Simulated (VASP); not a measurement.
Runs of VASP 6.6.1 on CdTe. The structure is that of space group F-43m (No. 216), or close to it. The cells are those of the table. 

```tsv
level	cell	k mesh	cutoff (eV)	smearing	gap on the mesh (eV)	pressure (GPa)
PBE	a = 4.731 Å, angles 60.0°, 2 atoms	4 × 4 × 4	500	gaussian 0.01 eV	0.47	(b)
PBE	a = 4.608 Å, angles 60.4°, 2 atoms	4 × 4 × 4	500	gaussian 0.01 eV	0.65	(a)
PBE	a = 4.639 Å, angles 60.0°, 2 atoms	6 × 6 × 6	520	fermi-dirac 0.02 eV	0.66	1.1
PBE	a = 4.608 Å, angles 60.4°, 2 atoms	6 × 6 × 6	520	fermi-dirac 0.02 eV	0.66	1.5
r2SCAN	a = 4.870 Å, angles 60.0°, 2 atoms	6 × 6 × 6	520	gaussian 0.01 eV	0.70	-4.1
PBE	a = 4.639, b = 4.639, c = 4.662 Å, angles 59.8, 59.8, 59.7°, 2 atoms	4 × 4 × 4	520	gaussian 0.01 eV	0.62	1.3
PBE	a = 4.639, b = 4.639, c = 4.662 Å, angles 59.8, 59.8, 59.7°, 2 atoms	6 × 6 × 6	520	fermi-dirac 0.02 eV	0.63	1.1
r2SCAN	a = 4.639 Å, angles 60.0°, 2 atoms	6 × 6 × 6	520	gaussian 0.01 eV	1.15	0.1
PBE	a = 4.731 Å, angles 60.0°, 2 atoms	6 × 6 × 6	520	fermi-dirac 0.02 eV	0.49	-1.0
r2SCAN	a = 4.731 Å, angles 60.0°, 2 atoms	6 × 6 × 6	520	gaussian 0.01 eV	0.96	-2.0
PBE	a = 4.870 Å, angles 60.0°, 2 atoms	6 × 6 × 6	520	fermi-dirac 0.02 eV	0.24	-3.1
```

Alike in all rows: task single point; potentials or basis VASP PAW PBE potentials, release 64 (Cd, Te); no spin polarisation.

Problem. Fill in the values left out.

Solution. (a) 1.7; (b) -0.8.

Caveats: spin-orbit coupling is left out, which moves the levels of the heavy elements; the PAW data sets were made with another functional, which shifts forces and pressure a little (some runs).

A k mesh can miss the band edges, and the runs leave out spin-orbit coupling on Cd, Te.

Wall times with 2 atoms in the input: PBE single point (8 runs), 7.7 to 57 s each; r2SCAN single point (3 runs), 55 to 76 s each. They ran on one MPI rank of Intel Xeon 6975P-C or Intel Xeon Platinum 8488C (Sapphire Rapids). Launch command: `mpirun -np 1 vasp_std > vasp.out`. Each time covers all that its run computed. The hosts were shared, so the times are rough.
